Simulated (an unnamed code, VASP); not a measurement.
**Two plane-wave programs on Hf**

```
Hf
1.0
     3.09679    0.00000    0.00000
    -1.54840    2.68190    0.00000
     0.00000    0.00000    5.01680
Hf
2
Direct
  0.33333 0.66667 0.25000
  0.66667 0.33333 0.75000
```

Alike in both runs: task relaxation of cell and atoms; functional LDA; k mesh 16 × 16 × 9; occupations fermi-dirac, width 0.1 eV; no spin polarisation.

```csv
,VASP,unnamed code
version,VASP 6.6.1,unnamed code
potentials or method,"VASP PAW LDA potentials, release 64 (Hf_pv)","PAW with the unnamed code's default frozen-core files, scalar-relativistic"
plane-wave cutoff (eV),600,420
valence electrons in the cell,20,52
```

The unnamed code gave:

```
relaxed volume (Å³/atom)                                                      : 20.83
relaxed length of the cell vector where the two differ most in proportion (Å) : 3.117
```

Problem. Estimate VASP's values.

Solution. Relaxed volume (Å³/atom): 20.84; relaxed length of the cell vector where the two differ most in proportion (Å): 3.119.

LDA's correlation is that of Perdew and Zunger in VASP and of Perdew and Wang (1992) in the unnamed code. VASP's potentials hold 20 valence electrons a cell and the unnamed code's 52, so a difference there can come from the potentials and not from the codes.

Spin-orbit coupling is off throughout.

Run times:

|  | VASP | unnamed code |
| --- | --- | --- |
| wall time | not given | 37 s |
| run on | 1 core | 1 thread |
| processor | AMD EPYC 7R13 (Zen 3) | Intel Xeon Platinum 8488C (Sapphire Rapids) |
| launch command | `mpirun -np 1 vasp_std > vasp.out` | `dft run input.yaml --threads 1 --pin off --max-ram 3584MiB --backend cpu --events-out ev --progress --plain --runs-dir out` |

Each time is that of a single run on a shared host, so it is rough. The unnamed code's time covers its whole relaxation, of 6 steps. The unnamed code was a development build. These times show the scale of the cost.
